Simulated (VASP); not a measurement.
Here is a VASP 6.6.1 calculation.

The input INCAR:

```
ALGO = Normal
EDIFF = 1E-6
ENCUT = 500
GGA = PS
GGA_COMPAT = False
ISIF = 2
ISMEAR = -4
LASPH = True
LCHARG = True
LELF = True
LREAL = False
LVHAR = True
LWAVE = False
NBANDS = 14
NELM = 120
PREC = Accurate
SIGMA = 0.1
```

KPOINTS

```
k-points
0
Gamma
  14 14 14
```

The input POSCAR:

```
TaSi
1.0
    3.0714922894      0.0000000000      0.0000000000
    0.0000000000      3.0714922894      0.0000000000
    0.0000000000      0.0000000000      3.0714922894
Ta Si
1 1
Direct
    0.0000000000      0.0000000000      0.0000000000
    0.5000000000      0.5000000000      0.5000000000
```

Potentials or basis: VASP PAW PBE potentials, release 64 (Ta_pv, Si).

Launch:

```sh
$ cat potpaw_PBE.64/Ta_pv/POTCAR potpaw_PBE.64/Si/POTCAR > POTCAR
$ mpirun -np 1 vasp_std > vasp.out
```

Task: Predict the band gap on the k mesh.

Result: Zero (an odd number of electrons rules out a gap without spin polarisation).

Task: What does it give for the pressure?

Result: 11.4 GPa.

Caveat: the cell stands under pressure; the PAW data sets were made with another functional, which shifts forces and pressure a little; spin-orbit coupling is left out, which moves the levels of the heavy elements; an odd number of electrons without spin polarisation forces a metal; a magnetic or distorted state may lie lower; tetrahedron occupations give inexact forces and stress in metals.

Time and hardware: the PBEsol single point behind this (2 atoms in its input) needed 32 s of wall time on one MPI rank of Intel Xeon 8481C. The host was shared, so the time is rough.
